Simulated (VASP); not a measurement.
# LaMn3 (Pm-3m) in VASP: a series of runs, part 2 of 2

VASP 6.6.1.

**5. Single point, PBE, collinear spin, ferrimagnetic start**

Input file INCAR:

```
  PREC = Accurate
  ENCUT = 520
  EDIFF = 1E-7
  ISMEAR = 0
  SIGMA = 0.05
  LREAL = F
  LASPH = T
  NELM = 150
  ALGO = Normal
  ISIF = 2
  LWAVE = F
  LCHARG = F
  ISPIN = 2
  MAGMOM = 0 3.5 3.5 -3.5
  LORBIT = 11
  LMAXMIX = 6
  GGA = PE
  NBANDS = 37
```

Input file KPOINTS:

```
regular mesh
0
Gamma
  8 8 8
```

Input file POSCAR:

```
LaMn3
1.0
    4.1647419280      0.0000000000      0.0000000000
    0.0000000000      4.1647419280      0.0000000000
    0.0000000000      0.0000000000      4.1647419280
La Mn
1 3
Direct
    0.0000000000      0.0000000000      0.0000000000
    0.0000000000      0.5000000000      0.5000000000
    0.5000000000      0.5000000000      0.0000000000
    0.5000000000      0.0000000000      0.5000000000
```

Potentials or basis: VASP PAW PBE potentials, release 64 (La, Mn_pv).

Launch:

```sh
cat potpaw_PBE.64/La/POTCAR potpaw_PBE.64/Mn_pv/POTCAR > POTCAR
mpirun -np 1 vasp_std > vasp.out
```

OUTCAR:

```text
PREC = Accurate
   ENCUT = 520
   EDIFF = 1E-7
   ISMEAR = 0
   LREAL = F
   LASPH = T
   NELM = 150
   ISIF = 2
   ISPIN = 2
   LORBIT = 11
   GGA = PE

 ion  position               nearest neighbor table
   1  0.000  0.000  0.000-   2 2.94   3 2.94   4 2.94   2 2.94   4 2.94   2 2.94   3 2.94   2 2.94
                             3 2.94   4 2.94   4 2.94   3 2.94
   2  0.000  0.500  0.500-   1 2.94   3 2.94   4 2.94   1 2.94   3 2.94   1 2.94   4 2.94   1 2.94
                             3 2.94   4 2.94   3 2.94   4 2.94
   3  0.500  0.500  0.000-   1 2.94   2 2.94   4 2.94   2 2.94   4 2.94   1 2.94   4 2.94   4 2.94
                             1 2.94   2 2.94   2 2.94   1 2.94
   4  0.500  0.000  0.500-   1 2.94   2 2.94   3 2.94   1 2.94   3 2.94   2 2.94   3 2.94   3 2.94
                             1 2.94   2 2.94   1 2.94   2 2.94

  LATTYP: Found a simple cubic cell.
 ALAT       =     4.1647419280

  Lattice vectors:

 A1 = (   4.1647419280,   0.0000000000,   0.0000000000)
 A2 = (   0.0000000000,   4.1647419280,   0.0000000000)
 A3 = (   0.0000000000,   0.0000000000,   4.1647419280)

Analysis of symmetry for initial positions (statically):
=====================================================================
 Subroutine PRICEL returns:
 Original cell was already a primitive cell.

 Routine SETGRP: Setting up the symmetry group for a
 simple cubic supercell.

 Subroutine GETGRP returns: Found 48 space group operations
 (whereof 48 operations were pure point group operations)
 out of a pool of 48 trial point group operations.

The static configuration has the point symmetry O_h .

Analysis of symmetry for dynamics (positions and initial velocities):
=====================================================================
 Subroutine PRICEL returns:
 Original cell was already a primitive cell.

 Routine SETGRP: Setting up the symmetry group for a
 simple cubic supercell.

 Subroutine GETGRP returns: Found 48 space group operations
 (whereof 48 operations were pure point group operations)
 out of a pool of 48 trial point group operations.

The dynamic configuration has the point symmetry O_h .

Analysis of structural, dynamic, and magnetic symmetry:
=====================================================================
 Subroutine PRICEL returns:
 Original cell was already a primitive cell.

 Routine SETGRP: Setting up the symmetry group for a
 simple cubic supercell.

 Subroutine GETGRP returns: Found 16 space group operations
 (whereof 16 operations were pure point group operations)
 out of a pool of 48 trial point group operations.

The overall configuration has the point symmetry D_4h.

 Subroutine INISYM returns: Found 16 space group operations
 (whereof 16 operations are pure point group operations),
 and found     1 'primitive' translations

----------------------------------------------------------------------------------------

                                     Primitive cell

  volume of cell :      72.2378

  direct lattice vectors                    reciprocal lattice vectors
     4.164741928  0.000000000  0.000000000     0.240110916  0.000000000  0.000000000
     0.000000000  4.164741928  0.000000000     0.000000000  0.240110916  0.000000000
     0.000000000  0.000000000  4.164741928     0.000000000  0.000000000  0.240110916

[... 89 lines left out ...]
   EDIFFG = 0.1E-05   stopping-criterion for IOM
   NSW    =      0    number of steps for IOM
   IBRION =     -1    ionic relax: 0-MD 1-quasi-New 2-CG
   NFREE  =      0    steps in history (QN), initial steepest desc. (CG)
   ISIF   =      2    stress and relaxation
   ISYM   =      2    0-nonsym 1-usesym 2-fastsym
   POTIM  = 0.5000    time-step for ionic-motion
   TEBEG  =    0.0;   TEEND  =   0.0 temperature during run
   PSTRESS=    0.0 pullay stress
   NELECT =      50.0000    total number of electrons
   NUPDOWN=      -1.0000    fix difference up-down
   EMIN   =  10.00;   EMAX   =-10.00  energy-range for DOS
   EFERMI =   0.00;   METHOD = LEGACY
   ISMEAR =     0;   SIGMA  =   0.05  broadening in eV -4-tet -1-fermi 0-gaus
   EFERMI_NEDOS =   21; number of points for ismear=-14 and -15
   IALGO  =     38    algorithm
   IMIX   =      4    mixing-type and parameters
     AMIX     =   0.40;   BMIX     =  1.00
     AMIX_MAG =   1.60;   BMIX_MAG =  1.00
  volume/ion in A,a.u.               =      18.06       121.87
  Fermi-wavevector in a.u.,A,eV,Ry     =   1.448138  2.736585 28.532843  2.097105
  Thomas-Fermi vector in A             =   2.566013
   LORBIT       =     11    0 simple, 1 ext, 2 COOP (PROOUT), +10 PAW based schemes
   GGA     = PE    functional components
   LHFCALC =     F    Hartree Fock is set to
   AEXX    =    0.0000 exact exchange contribution
   IVDW    =     0    specifies the selected vdW correction
   LEPSILON=     F    determine dielectric tensor
   LRPA    =     F    only Hartree local field effects (RPA)
 spin polarized calculation
 Gauss-broadening in eV      SIGMA  =   0.05
  energy-cutoff  :      520.00
  volume of cell :       72.24
 maximum number of plane-waves:      1964
 NGX is ok and might be reduce to    32

 number of electron      49.9999906 magnetization       3.0509518

 Free energy of the ion-electron system (eV)
  ---------------------------------------------------
  ext. energy  EPLUGINS =         0.00000000
  ---------------------------------------------------
  free energy    TOTEN  =       -29.49949486 eV

  energy without entropy =      -29.49106231  energy(sigma->0) =      -29.49527859

 E-fermi :   8.5632     XC(G=0): -11.5810

 val. band max:        8.5628992106   @ k =   0.0000   0.5000   0.1250
 cond. band min:       8.5672776338   @ k =   0.1250   0.5000   0.3750
 fundamental gap:      0.0043784232
 Fermi energy:         8.5632248956

 spin component 1

 k-point     1 :       0.0000    0.0000    0.0000
  band No.  band energies     occupation
      1     -41.0639      1.00000
      2     -41.0510      1.00000
      3     -40.8202      1.00000
      4     -40.8202      1.00000
      5     -40.7576      1.00000
      6     -40.7576      1.00000
[... 949 lines left out ...]
     36      11.9532      0.00000
     37      12.0641      0.00000

 [... further k-points ...]

 spin component 2

 k-point     1 :       0.0000    0.0000    0.0000
  band No.  band energies     occupation
      1     -41.1242      1.00000
      2     -41.1242      1.00000
      3     -41.0888      1.00000
      4     -37.6753      1.00000
      5     -37.6609      1.00000
      6     -37.5804      1.00000
[... 949 lines left out ...]
     36      12.1099      0.00000
     37      12.1533      0.00000

 [... further k-points ...]

------------------------ aborting loop because EDIFF is reached ----------------------------------------

  FORCE on cell =-STRESS in cart. coord.  units (eV):
  Direction    XX          YY          ZZ          XY          YZ          ZX
  --------------------------------------------------------------------------------------
  -------------------------------------------------------------------------------------
  Total        1.3193134      0.9348604      1.3193134     -0.0000000      0.0000000     -0.0000000
  in kB       29.2613450     20.7344757     29.2613450     -0.0000000      0.0000000     -0.0000000
  external PRESSURE =      26.4190552 kB  Pullay stress =       0.0000000 kB

 VOLUME and BASIS-vectors are now :
 -----------------------------------------------------------------------------
  energy-cutoff  :      520.00
  volume of cell :       72.24
      direct lattice vectors                 reciprocal lattice vectors
     4.164741928  0.000000000  0.000000000     0.240110916  0.000000000  0.000000000
     0.000000000  4.164741928  0.000000000     0.000000000  0.240110916  0.000000000
     0.000000000  0.000000000  4.164741928     0.000000000  0.000000000  0.240110916

 POSITION                                       TOTAL-FORCE (eV/Angst)
 -----------------------------------------------------------------------------------
      0.00000      0.00000      0.00000         0.000000      0.000000      0.000000
      0.00000      2.08237      2.08237         0.000000      0.000000      0.000000
      2.08237      2.08237      0.00000         0.000000      0.000000      0.000000
      2.08237      0.00000      2.08237         0.000000      0.000000      0.000000
 -----------------------------------------------------------------------------------
    total drift:                                0.000000     -0.000000     -0.000000

  FREE ENERGIE OF THE ION-ELECTRON SYSTEM (eV)
  ---------------------------------------------------
  free  energy   TOTEN  =       -29.4994948611 eV

  energy  without entropy=      -29.4910623141  energy(sigma->0) =      -29.49527859

 total charge

# of ion       s       p       d       f       tot
--------------------------------------------------
    1        2.083   5.547   1.090   0.201   8.921
    2        0.347   6.193   5.001   0.000  11.542
    3        0.347   6.193   5.001   0.000  11.542
    4        0.351   6.204   4.976   0.000  11.531
--------------------------------------------------
tot          3.129  24.138  16.068   0.201  43.536

 magnetization (x)

# of ion       s       p       d       f       tot
--------------------------------------------------
    1       -0.004   0.018  -0.084  -0.002  -0.072
    2        0.037   0.028   3.091   0.000   3.156
    3        0.037   0.028   3.091   0.000   3.156
    4       -0.066  -0.064  -3.107   0.000  -3.237
--------------------------------------------------
tot          0.004   0.011   2.991  -0.002   3.004
```

OSZICAR:

```text
N       E                     dE             d eps       ncg     rms          rms(c)
DAV:   1     0.525079365961E+03    0.52508E+03   -0.25578E+04 14324   0.210E+03
DAV:   2     0.292136214591E+02   -0.49587E+03   -0.46640E+03 11376   0.468E+02
[... 14 lines left out ...]
DAV:  17    -0.294994882866E+02   -0.10520E-04   -0.40328E-05 17962   0.297E-02    0.182E-02
DAV:  18    -0.294994916415E+02   -0.33549E-05   -0.35523E-05 17371   0.369E-02    0.106E-02
DAV:  19    -0.294994947812E+02   -0.31397E-05   -0.13603E-05 15533   0.182E-02    0.678E-03
DAV:  20    -0.294994950407E+02   -0.25953E-06   -0.66133E-06 15694   0.113E-02    0.492E-03
DAV:  21    -0.294994949457E+02    0.94979E-07   -0.21822E-06 16076   0.711E-03    0.264E-03
DAV:  22    -0.294994948611E+02    0.84645E-07   -0.71798E-07 14959   0.461E-03
   1 F= -.29499495E+02 E0= -.29495279E+02  d E =-.843255E-02  mag=     3.0510
```

Run time: 8.8 min. Hardware: 1 thread of Intel Xeon (Emerald Rapids), shared host; peak memory 0.43 GiB.

The run converged, but its numbers aren't listed here, since they failed a check.

Caveat: the result breaks the symmetry of the cell; spin-orbit coupling is left out, which moves the levels of the heavy elements.
